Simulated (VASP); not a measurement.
# Pd (Fm-3m) in VASP: vibrations by perturbation theory with PBE

Aim: the vibrations by perturbation theory of Pd with PBE.

Program: VASP 6.6.1. These are calculated values, not measurements. Logs are shortened: lines on timing, memory, paths and dates and some standing lists are left out, and cuts for length are marked.

### 1 The cell of the first run

The structure is cubic, space group Fm-3m (No. 225). The conventional cell has a = 3.940 Å, b = 3.940 Å, c = 3.940 Å, α = 90.00°, β = 90.00°, γ = 90.00°. Within 3.7 Å of Pd (site symmetry m-3m) lie 12 Pd at 2.79 Å.

### 2 Vibrations by perturbation theory, PBE, collinear spin

The input, INCAR:

```
ALGO     = Normal         # electronic algorithm
EDIFF    = 1E-8           # SCF threshold, eV
ENCUT    = 500            # plane-wave cutoff, eV
GGA      = PE             # functional
GGA_COMPAT= False        
IBRION   = 8              # ionic algorithm
ISIF     = 2              # what is computed and relaxed
ISMEAR   = -1             # smearing method
ISPIN    = 2              # spin polarisation
LASPH    = True           # aspherical terms in the spheres
LCHARG   = False          # write CHGCAR
LMAXMIX  = 4              # l up to which the mixer works
LORBIT   = 11             # projections on sites
LREAL    = False          # projectors in reciprocal space
LWAVE    = False          # write WAVECAR
MAGMOM   = 0.05           # initial moments
NBANDS   = 15             # bands
NELM     = 200            # most SCF steps
NSW      = 1              # ionic steps
PREC     = Accurate       # precision mode
SIGMA    = 0.05           # smearing width, eV
```

The input, KPOINTS:

```
k-points
0
Gamma
  12 12 12
```

The input, POSCAR:

```
Pd
1.0
    0.0000000000      1.9700000000      1.9700000000
    1.9700000000      0.0000000000      1.9700000000
    1.9700000000      1.9700000000      0.0000000000
Pd
1
Direct
    0.0000000000      0.0000000000      0.0000000000
```

Potentials or basis: VASP PAW PBE potentials, release 64 (Pd).

The run is started by

```console
$ cat potpaw_PBE.64/Pd/POTCAR > POTCAR
$ mpirun -np 1 vasp_std > vasp.out
```

OUTCAR:

```text
EDIFF = 1E-8
   ENCUT = 500
   GGA = PE
   IBRION = 8
   ISIF = 2
   ISMEAR = -1
   ISPIN = 2
   LASPH = True
   LORBIT = 11
   LREAL = False
   NELM = 200
   NSW = 1
   PREC = Accurate

 ion  position               nearest neighbor table
   1  0.000  0.000  0.000-

  LATTYP: Found a face centered cubic cell.
 ALAT       =     3.9400000000

  Lattice vectors:

 A1 = (   0.0000000000,   1.9700000000,   1.9700000000)
 A2 = (   1.9700000000,   0.0000000000,   1.9700000000)
 A3 = (   1.9700000000,   1.9700000000,   0.0000000000)

Analysis of symmetry for initial positions (statically):
=====================================================================
 Subroutine PRICEL returns:
 Original cell was already a primitive cell.

 Routine SETGRP: Setting up the symmetry group for a
 face centered cubic supercell.

 Subroutine GETGRP returns: Found 48 space group operations
 (whereof 48 operations were pure point group operations)
 out of a pool of 48 trial point group operations.

The static configuration has the point symmetry O_h .

Analysis of symmetry for dynamics (positions and initial velocities):
=====================================================================
 Subroutine PRICEL returns:
 Original cell was already a primitive cell.

 Routine SETGRP: Setting up the symmetry group for a
 face centered cubic supercell.

 Subroutine GETGRP returns: Found 48 space group operations
 (whereof 48 operations were pure point group operations)
 out of a pool of 48 trial point group operations.

The dynamic configuration has the point symmetry O_h .

Analysis of structural, dynamic, and magnetic symmetry:
=====================================================================
 Subroutine PRICEL returns:
 Original cell was already a primitive cell.

 Routine SETGRP: Setting up the symmetry group for a
 face centered cubic supercell.

 Subroutine GETGRP returns: Found 48 space group operations
 (whereof 48 operations were pure point group operations)
 out of a pool of 48 trial point group operations.

The overall configuration has the point symmetry O_h .

 Subroutine INISYM returns: Found 48 space group operations
 (whereof 48 operations are pure point group operations),
 and found     1 'primitive' translations

----------------------------------------------------------------------------------------

                                     Primitive cell

  volume of cell :      15.2907

  direct lattice vectors                    reciprocal lattice vectors
     0.000000000  1.970000000  1.970000000    -0.253807107  0.253807107  0.253807107
     1.970000000  0.000000000  1.970000000     0.253807107 -0.253807107  0.253807107
     1.970000000  1.970000000  0.000000000     0.253807107  0.253807107 -0.253807107

  length of vectors
     2.786000718  2.786000718  2.786000718     0.439606804  0.439606804  0.439606804

  position of ions in fractional coordinates (direct lattice)
     0.000000000  0.000000000  0.000000000

  ion indices of the primitive-cell ions
   primitive index   ion index
                 1           1

----------------------------------------------------------------------------------------

 KPOINTS: k-points

Automatic generation of k-mesh.
 Grid dimensions read from file:
 generate k-points for:   12   12   12

 Generating k-lattice:

  Cartesian coordinates                     Fractional coordinates (reciprocal lattice)
    -0.021150592  0.021150592  0.021150592     0.083333333  0.000000000  0.000000000
     0.021150592 -0.021150592  0.021150592     0.000000000  0.083333333  0.000000000
     0.021150592  0.021150592 -0.021150592     0.000000000  0.000000000  0.083333333

  Length of vectors
     0.036633900  0.036633900  0.036633900

  Shift w.r.t. Gamma in fractional coordinates (k-lattice)
     0.000000000  0.000000000  0.000000000

 Subroutine IBZKPT returns following result:
 ===========================================

 Found     72 irreducible k-points:

 Following reciprocal coordinates:
            Coordinates               Weight
  0.000000  0.000000  0.000000      1.000000
  0.083333  0.000000  0.000000      8.000000
  0.166667  0.000000  0.000000      8.000000
  0.250000  0.000000  0.000000      8.000000
  0.333333  0.000000  0.000000      8.000000
  0.416667  0.000000  0.000000      8.000000
[... 16 lines left out ...]
  0.500000  0.166667  0.000000     24.000000
[... 49 lines left out ...]
   LEPSILON=     F    determine dielectric tensor
   LRPA    =     F    only Hartree local field effects (RPA)
 spin polarized calculation
  energy-cutoff  :      500.00
  volume of cell :       15.29
 maximum number of plane-waves:       399
   NGX = 11   NGY = 11   NGZ = 11

--------------------------------------- Ionic step        1  -------------------------------------------

 number of electron      10.0000000 magnetization       0.0500000

 number of electron       9.9999995 magnetization      -0.0035188

 number of electron       9.9999995 magnetization       0.0009599

 Free energy of the ion-electron system (eV)
  ---------------------------------------------------
  ext. energy  EPLUGINS =         0.00000000
  ---------------------------------------------------
  free energy    TOTEN  =        -5.23041973 eV

  energy without entropy =       -5.21001976  energy(sigma->0) =       -5.22021975

 E-fermi :   9.1564     XC(G=0): -12.9629

 val. band max:        9.1561721988   @ k =   0.5000   0.4167   0.0833
 cond. band min:       9.1564356379   @ k =  -0.3333   0.4167   0.0833
 fundamental gap:      0.0002634391
 Fermi energy:         9.1564331289

 spin component 1

 k-point     1 :       0.0000    0.0000    0.0000
  band No.  band energies     occupation
      1       2.3226      1.00000
      2       6.4980      1.00000
      3       6.4980      1.00000
      4       6.4980      1.00000
      5       8.0161      1.00000
      6       8.0161      1.00000
      7      26.3558      0.00000
      8      30.9293      0.00000
      9      30.9293      0.00000
     10      30.9293      0.00000
     11      35.4802      0.00000
     12      36.2304      0.00000
     13      39.0663      0.00000
     14      39.0663      0.00000
[... 403 lines left out ...]
      4       7.3715      1.00000
      5       8.9361      0.98795
      6      12.7340      0.00000
      7      16.5134      0.00000
      8      24.7627      0.00000
      9      27.8155      0.00000
     10      28.6837      0.00000
     11      35.6155      0.00000
     12      36.6280      0.00000
     13      37.0406      0.00000
     14      42.4660      0.00000
     15      43.0183      0.00000

 [... further k-points ...]

 spin component 2

 k-point     1 :       0.0000    0.0000    0.0000
  band No.  band energies     occupation
      1       2.3227      1.00000
      2       6.4987      1.00000
      3       6.4987      1.00000
      4       6.4987      1.00000
      5       8.0168      1.00000
      6       8.0168      1.00000
      7      26.3558      0.00000
      8      30.9293      0.00000
      9      30.9293      0.00000
     10      30.9293      0.00000
     11      35.4812      0.00000
     12      36.2304      0.00000
     13      39.0665      0.00000
     14      39.0665      0.00000
[... 403 lines left out ...]
      4       7.3720      1.00000
      5       8.9369      0.98776
      6      12.7343      0.00000
      7      16.5138      0.00000
      8      24.7628      0.00000
      9      27.8156      0.00000
     10      28.6839      0.00000
     11      35.6167      0.00000
     12      36.6281      0.00000
     13      37.0408      0.00000
     14      42.4662      0.00000
     15      43.0190      0.00000

 [... further k-points ...]

------------------------ aborting loop because EDIFF is reached ----------------------------------------

  FORCE on cell =-STRESS in cart. coord.  units (eV):
  Direction    XX          YY          ZZ          XY          YZ          ZX
  --------------------------------------------------------------------------------------
  -------------------------------------------------------------------------------------
  Total       -0.0000455     -0.0000455     -0.0000455      0.0000000      0.0000000      0.0000000
  in kB       -0.0047679     -0.0047679     -0.0047679      0.0000000      0.0000000      0.0000000
  external PRESSURE =      -0.0047679 kB  Pullay stress =       0.0000000 kB

 VOLUME and BASIS-vectors are now :
 -----------------------------------------------------------------------------
  energy-cutoff  :      500.00
  volume of cell :       15.29
      direct lattice vectors                 reciprocal lattice vectors
     0.000000000  1.970000000  1.970000000    -0.253807107  0.253807107  0.253807107
     1.970000000  0.000000000  1.970000000     0.253807107 -0.253807107  0.253807107
     1.970000000  1.970000000  0.000000000     0.253807107  0.253807107 -0.253807107

 POSITION                                       TOTAL-FORCE (eV/Angst)
 -----------------------------------------------------------------------------------
      0.00000      0.00000      0.00000        -0.000000      0.000000     -0.000000
 -----------------------------------------------------------------------------------
    total drift:                                0.000000      0.000000      0.000000

  FREE ENERGIE OF THE ION-ELECTRON SYSTEM (eV)
  ---------------------------------------------------
  free  energy   TOTEN  =        -5.2304197305 eV

  energy  without entropy=       -5.2100197646  energy(sigma->0) =       -5.22021975

[... ionic steps 2 to 3 ...]

--------------------------------------- Ionic step        4  -------------------------------------------

 Free energy of the ion-electron system (eV)
  ---------------------------------------------------
  ---------------------------------------------------
  free energy    TOTEN  =        -0.23912199 eV

  energy without entropy =       -0.23912199

------------------------ aborting loop because EDIFF is reached ----------------------------------------

 INTERNAL STRAIN TENSOR  FOR ION    1  DIRECTION 1   (eV/Angst):
 -----------------------------------------------------------------------------
     0.00559  0.00000  0.00000
     0.00000 -0.00123 -0.00000
    -0.00000 -0.00000 -0.00123

 INTERNAL STRAIN TENSOR FOR ION    1 for displacements in x,y,z  (eV/Angst):
          X           Y           Z          XY          YZ          ZX
  --------------------------------------------------------------------------------
  x     0.00000     0.00000     0.00000     0.00000     0.00000     0.00000
  y     0.00000     0.00000     0.00000     0.00000     0.00000     0.00000
  z     0.00000     0.00000     0.00000     0.00000     0.00000     0.00000

 SECOND DERIVATIVES (NOT SYMMETRIZED)
 ------------------------------------
               1X          1Y          1Z
  1X     0.001012    0.000000    0.000000
  1Y     0.000000    0.001012    0.000000
  1Z     0.000000    0.000000    0.001012

 Eigenvectors and eigenvalues of the dynamical matrix
 ----------------------------------------------------

   1 f/i=    0.048205 THz     0.302881 2PiTHz    1.607945 cm-1     0.199360 meV
             X         Y         Z           dx          dy          dz
      0.000000  0.000000  0.000000     1.000000    0.000000    0.000000

   2 f/i=    0.048205 THz     0.302881 2PiTHz    1.607945 cm-1     0.199360 meV
             X         Y         Z           dx          dy          dz
      0.000000  0.000000  0.000000     0.000000    1.000000    0.000000

   3 f/i=    0.048205 THz     0.302881 2PiTHz    1.607945 cm-1     0.199360 meV
             X         Y         Z           dx          dy          dz
      0.000000  0.000000  0.000000     0.000000    0.000000    1.000000

--------------------------------------------------------------------------------------------------------

 ELASTIC MODULI CONTR FROM IONIC RELAXATION (kBar)
 Direction    XX          YY          ZZ          XY          YZ          ZX
 --------------------------------------------------------------------------------
 XX           0.0000      0.0000      0.0000      0.0000      0.0000      0.0000
 YY           0.0000      0.0000      0.0000      0.0000      0.0000      0.0000
 ZZ           0.0000      0.0000      0.0000      0.0000      0.0000      0.0000
 XY           0.0000      0.0000      0.0000      0.0000      0.0000      0.0000
 YZ           0.0000      0.0000      0.0000      0.0000      0.0000      0.0000
 ZX           0.0000      0.0000      0.0000      0.0000      0.0000      0.0000
 --------------------------------------------------------------------------------

 total charge

# of ion       s       p       d       tot
------------------------------------------
    1        0.475   0.441   8.451   9.367

 magnetization (x)

# of ion       s       p       d       tot
------------------------------------------
    1        0.000   0.000   0.001   0.001
```

Wall time 2.7 min (1 thread of Intel Xeon 8481C, shared host); peak memory 0.24 GiB.

What came out:

| Property | Result |
| --- | --- |
| Net moment | 0.00 μB per cell |
| Valence electrons inside the program's atomic spheres | Pd 9.37 |
